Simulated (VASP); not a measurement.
# AlPt (P2_13) in VASP: further runs, part 2 of 2

VASP 6.6.1.

## 3. Single point, PBEsol

This run uses another cell than the first one, of 14.42 Å³/atom.

INCAR

```
SYSTEM = AlPt
ALGO = Fast
EDIFF = 1E-6
ENCUT = 520
GGA = PS
ISIF = 2
ISMEAR = 0
LASPH = .TRUE.
LCHARG = .FALSE.
LREAL = .FALSE.
LWAVE = .FALSE.
NBANDS = 36
NELM = 100
PREC = Accurate
SIGMA = 0.1
```

KPOINTS

```
k-points
0
G
  8 8 8
  0 0 0
```

POSCAR

```
AlPt
1.0
    4.8685043982      0.0000000000      0.0000000000
    0.0000000000      4.8685043982      0.0000000000
    0.0000000000      0.0000000000      4.8685043982
Al Pt
4 4
Direct
    0.8441717379      0.8441717379      0.8441717379
    0.6558282621      0.1558282621      0.3441717379
    0.3441717379      0.6558282621      0.1558282621
    0.1558282621      0.3441717379      0.6558282621
    0.1539828120      0.1539828120      0.1539828120
    0.3460171880      0.8460171880      0.6539828120
    0.6539828120      0.3460171880      0.8460171880
    0.8460171880      0.6539828120      0.3460171880
```

Potentials or basis: VASP PAW PBE potentials, release 64 (Al, Pt).

Run with:

```bash
$ cat potpaw_PBE.64/Al/POTCAR potpaw_PBE.64/Pt/POTCAR > POTCAR
$ mpirun -np 1 vasp_std > vasp.out
```

OUTCAR:

```text
SYSTEM = AlPt
   EDIFF = 1E-6
   ENCUT = 520
   GGA = PS
   ISIF = 2
   ISMEAR = 0
   LASPH = .TRUE.
   LREAL = .FALSE.
   NELM = 100
   PREC = Accurate

 ion  position               nearest neighbor table
   1  0.844  0.844  0.844-   6 2.60   7 2.60   8 2.60   5 2.61   7 2.61   8 2.61   6 2.61   3 3.01
                             4 3.01   2 3.01   2 3.01   4 3.01   3 3.01
   2  0.656  0.156  0.344-   5 2.60   7 2.60   8 2.60   6 2.61   7 2.61   8 2.61   5 2.61   1 3.01
                             1 3.01   3 3.01   3 3.01   4 3.01   4 3.01
   3  0.344  0.656  0.156-   5 2.60   6 2.60   8 2.60   7 2.61   8 2.61   6 2.61   5 2.61   1 3.01
                             4 3.01   2 3.01   2 3.01   4 3.01   1 3.01
   4  0.156  0.344  0.656-   5 2.60   6 2.60   7 2.60   8 2.61   6 2.61   5 2.61   7 2.61   1 3.01
                             3 3.01   2 3.01   1 3.01   2 3.01   3 3.01
   5  0.154  0.154  0.154-   2 2.60   3 2.60   4 2.60   1 2.61   3 2.61   4 2.61   2 2.61   6 3.01
                             7 3.01   8 3.01   6 3.01   8 3.01   7 3.01
   6  0.346  0.846  0.654-   1 2.60   3 2.60   4 2.60   2 2.61   3 2.61   4 2.61   1 2.61   8 3.01
                             5 3.01   5 3.01   7 3.01   7 3.01   8 3.01
   7  0.654  0.346  0.846-   1 2.60   2 2.60   4 2.60   3 2.61   4 2.61   2 2.61   1 2.61   8 3.01
                             5 3.01   8 3.01   6 3.01   6 3.01   5 3.01
   8  0.846  0.654  0.346-   1 2.60   2 2.60   3 2.60   4 2.61   2 2.61   1 2.61   3 2.61   7 3.01
                             5 3.01   7 3.01   5 3.01   6 3.01   6 3.01

  LATTYP: Found a simple cubic cell.
 ALAT       =     4.8685043982

  Lattice vectors:

 A1 = (   4.8685043982,   0.0000000000,   0.0000000000)
 A2 = (   0.0000000000,   4.8685043982,   0.0000000000)
 A3 = (   0.0000000000,   0.0000000000,   4.8685043982)

Analysis of symmetry for initial positions (statically):
=====================================================================
 Subroutine PRICEL returns:
 Original cell was already a primitive cell.

 Routine SETGRP: Setting up the symmetry group for a
 simple cubic supercell.

 Subroutine GETGRP returns: Found 12 space group operations
 (whereof  3 operations were pure point group operations)
 out of a pool of 48 trial point group operations.

The static configuration has the point symmetry C_3 .
 The point group associated with its full space group is T   .

Analysis of symmetry for dynamics (positions and initial velocities):
=====================================================================
 Subroutine PRICEL returns:
 Original cell was already a primitive cell.

 Routine SETGRP: Setting up the symmetry group for a
 simple cubic supercell.

 Subroutine GETGRP returns: Found 12 space group operations
 (whereof  3 operations were pure point group operations)
 out of a pool of 48 trial point group operations.

The dynamic configuration has the point symmetry C_3 .
 The point group associated with its full space group is T   .

 Subroutine INISYM returns: Found 12 space group operations
 (whereof  3 operations are pure point group operations),
 and found     1 'primitive' translations

----------------------------------------------------------------------------------------

                                     Primitive cell

  volume of cell :     115.3949

  direct lattice vectors                    reciprocal lattice vectors
[... 82 lines left out ...]
   number of dos      NEDOS =    301   number of ions     NIONS =      8
   total plane-waves  NPLWV =  46656
   dimension x,y,z NGX =    36 NGY =   36 NGZ =   36
   dimension x,y,z NGXF=    72 NGYF=   72 NGZF=   72
   ions per type =               4   4
   NGX,Y,Z   is equivalent  to a cutoff of  12.29, 12.29, 12.29 a.u.
   NGXF,Y,Z  is equivalent  to a cutoff of  24.59, 24.59, 24.59 a.u.
 SYSTEM =  AlPt
   PREC   = accura    normal or accurate (medium, high low for compatibility)
   ISTART =      0    job   : 0-new  1-cont  2-samecut
   ICHARG =      2    charge: 1-file 2-atom 10-const
   ISPIN  =      1    spin polarized calculation?
   LNONCOLLINEAR =      F non collinear calculations
   LSORBIT =      F    spin-orbit coupling
   LASPH  =      T    aspherical Exc in radial PAW
   ENCUT  =  520.0 eV  38.22 Ry    6.18 a.u.   9.05  9.05  9.05*2*pi/ulx,y,z
   NELM   =    100;   NELMIN=  2; NELMDL= -5     # of ELM steps
   EDIFF  = 0.1E-05   stopping-criterion for ELM
   LREAL  =      F    real-space projection
   EDIFFG = 0.1E-04   stopping-criterion for IOM
   NSW    =      0    number of steps for IOM
   IBRION =     -1    ionic relax: 0-MD 1-quasi-New 2-CG
   NFREE  =      0    steps in history (QN), initial steepest desc. (CG)
   ISIF   =      2    stress and relaxation
   ISYM   =      2    0-nonsym 1-usesym 2-fastsym
   POTIM  = 0.5000    time-step for ionic-motion
   TEBEG  =    0.0;   TEEND  =   0.0 temperature during run
   PSTRESS=    0.0 pullay stress
   NELECT =      52.0000    total number of electrons
   NUPDOWN=      -1.0000    fix difference up-down
   EMIN   =  10.00;   EMAX   =-10.00  energy-range for DOS
   EFERMI =   0.00;   METHOD = LEGACY
   ISMEAR =     0;   SIGMA  =   0.10  broadening in eV -4-tet -1-fermi 0-gaus
   EFERMI_NEDOS =   21; number of points for ismear=-14 and -15
   IALGO  =     68    algorithm
   IMIX   =      4    mixing-type and parameters
     AMIX     =   0.40;   BMIX     =  1.00
     AMIX_MAG =   1.60;   BMIX_MAG =  1.00
  volume/ion in A,a.u.               =      14.42        97.34
  Fermi-wavevector in a.u.,A,eV,Ry     =   1.255106  2.371806 21.433134  1.575291
  Thomas-Fermi vector in A             =   2.388879
   LORBIT       =      0    0 simple, 1 ext, 2 COOP (PROOUT), +10 PAW based schemes
   GGA     = PS    functional components
   LHFCALC =     F    Hartree Fock is set to
   AEXX    =    0.0000 exact exchange contribution
   IVDW    =     0    specifies the selected vdW correction
   LEPSILON=     F    determine dielectric tensor
   LRPA    =     F    only Hartree local field effects (RPA)
 non-spin polarized calculation
 RMM-DIIS sequential band-by-band and
 Gauss-broadening in eV      SIGMA  =   0.10
  energy-cutoff  :      520.00
  volume of cell :      115.39
 maximum number of plane-waves:      3136
   NGX = 19   NGY = 19   NGZ = 19

 number of electron      51.9999991 magnetization

 Free energy of the ion-electron system (eV)
  ---------------------------------------------------
  ext. energy  EPLUGINS =         0.00000000
  ---------------------------------------------------
  free energy    TOTEN  =       -52.65168462 eV

  energy without entropy =      -52.64324211  energy(sigma->0) =      -52.64746336

 E-fermi :  10.4712     XC(G=0): -12.3023

 val. band max:       10.4531400686   @ k =   0.3750   0.3750   0.0000
 cond. band min:      10.4856470342   @ k =   0.5000   0.3750   0.3750
 fundamental gap:      0.0325069656
 Fermi energy:        10.4712161491

 k-point     1 :       0.0000    0.0000    0.0000
  band No.  band energies     occupation
      1      -0.7942      2.00000
      2       3.5420      2.00000
      3       3.5420      2.00000
      4       3.5420      2.00000
      5       4.9886      2.00000
      6       4.9886      2.00000
[... 925 lines left out ...]
     35      16.1557      0.00000
     36      17.2949      0.00000

 [... further k-points ...]

------------------------ aborting loop because EDIFF is reached ----------------------------------------

  FORCE on cell =-STRESS in cart. coord.  units (eV):
  Direction    XX          YY          ZZ          XY          YZ          ZX
  --------------------------------------------------------------------------------------
  -------------------------------------------------------------------------------------
  Total       -0.0781079     -0.0781079     -0.0781079      0.0000000      0.0000000      0.0000000
  in kB       -1.0844737     -1.0844737     -1.0844737      0.0000000      0.0000000      0.0000000
  external PRESSURE =      -1.0844737 kB  Pullay stress =       0.0000000 kB

 VOLUME and BASIS-vectors are now :
 -----------------------------------------------------------------------------
  energy-cutoff  :      520.00
  volume of cell :      115.39
      direct lattice vectors                 reciprocal lattice vectors
     4.868504398  0.000000000  0.000000000     0.205401889  0.000000000  0.000000000
     0.000000000  4.868504398  0.000000000     0.000000000  0.205401889  0.000000000
     0.000000000  0.000000000  4.868504398     0.000000000  0.000000000  0.205401889

 POSITION                                       TOTAL-FORCE (eV/Angst)
 -----------------------------------------------------------------------------------
      4.10985      4.10985      4.10985         0.000206      0.000206      0.000206
      3.19290      0.75865      1.67560        -0.000206     -0.000206      0.000206
      1.67560      3.19290      0.75865         0.000206     -0.000206     -0.000206
      0.75865      1.67560      3.19290        -0.000206      0.000206     -0.000206
      0.74967      0.74967      0.74967         0.004044      0.004044      0.004044
      1.68459      4.11884      3.18392        -0.004044     -0.004044      0.004044
      3.18392      1.68459      4.11884         0.004044     -0.004044     -0.004044
      4.11884      3.18392      1.68459        -0.004044      0.004044     -0.004044
 -----------------------------------------------------------------------------------
    total drift:                                0.000000      0.000000      0.000000

  FREE ENERGIE OF THE ION-ELECTRON SYSTEM (eV)
  ---------------------------------------------------
  free  energy   TOTEN  =       -52.6516846158 eV

  energy  without entropy=      -52.6432421061  energy(sigma->0) =      -52.64746336
```

Run time: 61 s. Hardware: 1 thread of Intel Xeon 6975P-C (Granite Rapids), shared host; peak memory 0.29 GiB.

What came out:

```yaml
Free_energy: -52.6517 eV
Pressure: -0.1 GPa
Largest_force: 0.007 eV/Å
Band_gap_on_the_k_mesh: zero (bands 26 and 27 overlap by 1.15 eV)
```

Forces on the atoms (eV/Å):
```
Al   0.000  0.000  0.000
Al   0.000  0.000  0.000
Al   0.000  0.000  0.000
Al   0.000  0.000  0.000
Pt   0.004  0.004  0.004
Pt  -0.004 -0.004  0.004
Pt   0.004 -0.004 -0.004
Pt  -0.004  0.004 -0.004
```

Levels at points of the mesh, in eV from the Fermi level:
| k point | band 24 | band 25 | band 26 | band 27 | band 28 | band 29 |
| --- | --- | --- | --- | --- | --- | --- |
| (0.00, 0.00, 0.00) | -1.74 | -0.20 | -0.20 | -0.20 | 4.24 | 4.24 |
| (0.50, 0.00, 0.00) | -1.49 | -0.69 | -0.69 | 1.25 | 1.25 | 2.74 |
| (0.50, 0.50, 0.00) | -2.19 | 0.36 | 0.36 | 1.32 | 1.32 | 2.81 |
| (0.50, 0.50, 0.50) | -2.49 | -0.79 | -0.79 | -0.79 | -0.79 | 6.53 |

Caveat: the PAW data sets were made with another functional, which shifts forces and pressure a little; spin-orbit coupling is left out, which moves the levels of the heavy elements.

## 4. Single point, PBEsol

This run uses another cell than the first one, of 14.42 Å³/atom.

INCAR

```
ALGO = Fast
EDIFF = 1E-7
ENCUT = 520
GGA = PS
ISIF = 2
ISMEAR = 0
LASPH = T
LCHARG = T
LELF = T
LREAL = F
LVHAR = T
LWAVE = F
NBANDS = 36
NELM = 80
PREC = Accurate
SIGMA = 0.15
```

KPOINTS

```
k-points
0
Gamma
  8 8 8
```

POSCAR is that of step 3.

Run with:

```bash
$ cat potpaw_PBE.64/Al/POTCAR potpaw_PBE.64/Pt/POTCAR > POTCAR
$ mpirun -np 1 vasp_std > vasp.out
```

Run time: 74 s. Hardware: 1 thread of Intel Xeon 6975P-C (Granite Rapids), shared host; peak memory 0.3 GiB.

The run converged. Its results:

- Free energy: -52.6567 eV
- Pressure: -0.1 GPa
- Largest force: 0.009 eV/Å
- Band gap on the k mesh: zero (bands 26 and 27 overlap by 1.15 eV)

Forces on the atoms (eV/Å):
```
Al   0.000  0.000  0.000
Al   0.000  0.000  0.000
Al   0.000  0.000  0.000
Al   0.000  0.000  0.000
Pt   0.005  0.005  0.005
Pt  -0.005 -0.005  0.005
Pt   0.005 -0.005 -0.005
Pt  -0.005  0.005 -0.005
```

Levels at points of the mesh, in eV from the Fermi level:
| k point | band 24 | band 25 | band 26 | band 27 | band 28 | band 29 |
| --- | --- | --- | --- | --- | --- | --- |
| (0.00, 0.00, 0.00) | -1.76 | -0.22 | -0.22 | -0.22 | 4.22 | 4.22 |
| (0.50, 0.00, 0.00) | -1.51 | -0.71 | -0.71 | 1.23 | 1.23 | 2.72 |
| (0.50, 0.50, 0.00) | -2.21 | 0.34 | 0.34 | 1.30 | 1.30 | 2.79 |
| (0.50, 0.50, 0.50) | -2.51 | -0.81 | -0.81 | -0.81 | -0.81 | 6.51 |

Caveat: the PAW data sets were made with another functional, which shifts forces and pressure a little; spin-orbit coupling is left out, which moves the levels of the heavy elements.

## 5. The runs side by side

| task | cell | smearing | gap on the mesh (eV) | pressure (GPa) | largest force (eV/Å) |
| --- | --- | --- | --- | --- | --- |
| relaxation of the atoms | atoms relaxed from a = 4.964 Å, 8 atoms, atomic positions A | gaussian 0.1 eV | none | -10.4 | - |
| single point | a = 4.869 Å, 8 atoms, atomic positions B | gaussian 0.1 eV | none | -0.1 | 0.01 |
| single point | a = 4.869 Å, 8 atoms, atomic positions B | gaussian 0.15 eV | none | -0.1 | 0.01 |

Alike in all rows: level PBEsol; potentials or basis VASP PAW PBE potentials, release 64 (Al, Pt); no spin polarisation; k mesh 8 × 8 × 8; cutoff (eV) 520.

Caveats: the PAW data sets were made with another functional, which shifts forces and pressure a little; spin-orbit coupling is left out, which moves the levels of the heavy elements.

Absolute energies hang on the potentials; compare differences alone.

The gap in the log of VASP goes by the Fermi energy; the results here count the filled bands.